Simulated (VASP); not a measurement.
# ZnSe: single point with PBEsol

ZnSe:

```
Zn Se
1.0
     0.00100    5.63620    5.62991
     5.63373   -0.00022    5.63109
     2.81688    2.81869   -0.00011
Zn Se
4 4
Direct
  0.99976 0.99899 0.99678
  0.99906 0.49891 0.99686
  0.49981 0.99881 0.99468
  0.49894 0.49888 0.99690
  0.37414 0.37380 0.74652
  0.37471 0.87388 0.74499
  0.87407 0.37399 0.74683
  0.87479 0.87391 0.74654
```

```yaml
Program: VASP 6.6.1
Task: single point
Functional: PBEsol
Potentials_or_basis: VASP PAW PBE potentials, release 64 (Zn, Se)
Cutoff: 520 eV
k_mesh: 6 × 6 × 6
Occupations: fermi-dirac, width 0.05 eV
Spin: no spin polarisation
Dipole_correction: no
Further_INCAR_settings: ALGO = Normal; EDIFF = 1e-06; NBANDS = 46
```

* Pressure: 0.3 GPa
* Largest force: 0.006 eV/Å
* Band gap on the k mesh: 1.24 eV

Forces on the atoms (eV/Å):
```
Zn  -0.001 -0.006 -0.002
Zn   0.001  0.000  0.002
Zn   0.005  0.003 -0.001
Zn  -0.004 -0.002  0.004
Se   0.002  0.003  0.001
Se   0.000  0.002 -0.001
Se  -0.003  0.000 -0.001
Se   0.000 -0.001 -0.002
```

Levels at points of the mesh, in eV from the valence-band top:
```csv
k point,band 32,band 33,band 34,band 35,band 36,band 37,band 38,band 39,band 40,band 41
"(0.00, 0.00, 0.00)",-0.90,-0.90,0.00,0.00,0.00,1.24,2.47,2.47,2.79,3.36
"(0.50, 0.00, 0.00)",-1.66,-0.50,-0.50,-0.50,-0.50,2.70,2.70,3.64,3.64,5.56
"(0.00, 0.50, 0.00)",-1.66,-0.50,-0.50,-0.50,-0.50,2.70,2.70,3.64,3.64,5.55
"(0.50, 0.50, 0.00)",-1.31,-1.31,-1.31,-0.95,-0.95,3.82,3.82,3.97,3.97,4.11
"(0.00, 0.00, 0.50)",-2.27,-0.91,-0.91,-0.90,-0.90,2.47,2.48,2.79,2.80,3.37
"(0.50, 0.00, 0.50)",-2.55,-1.66,-1.66,-1.66,-1.66,3.64,3.64,3.65,3.65,5.55
"(0.00, 0.50, 0.50)",-2.55,-1.66,-1.66,-1.66,-1.66,3.65,3.65,3.65,3.65,5.55
"(0.50, 0.50, 0.50)",-2.79,-2.65,-2.65,-0.95,-0.95,4.11,4.11,5.36,5.36,5.60
```

Run time: 25 min on 1 thread of Oxide Virtual Turin-like Processor, with other jobs on the host, peak memory 0.78 GiB.

Caveat: the PAW data sets were made with another functional, which shifts forces and pressure a little.
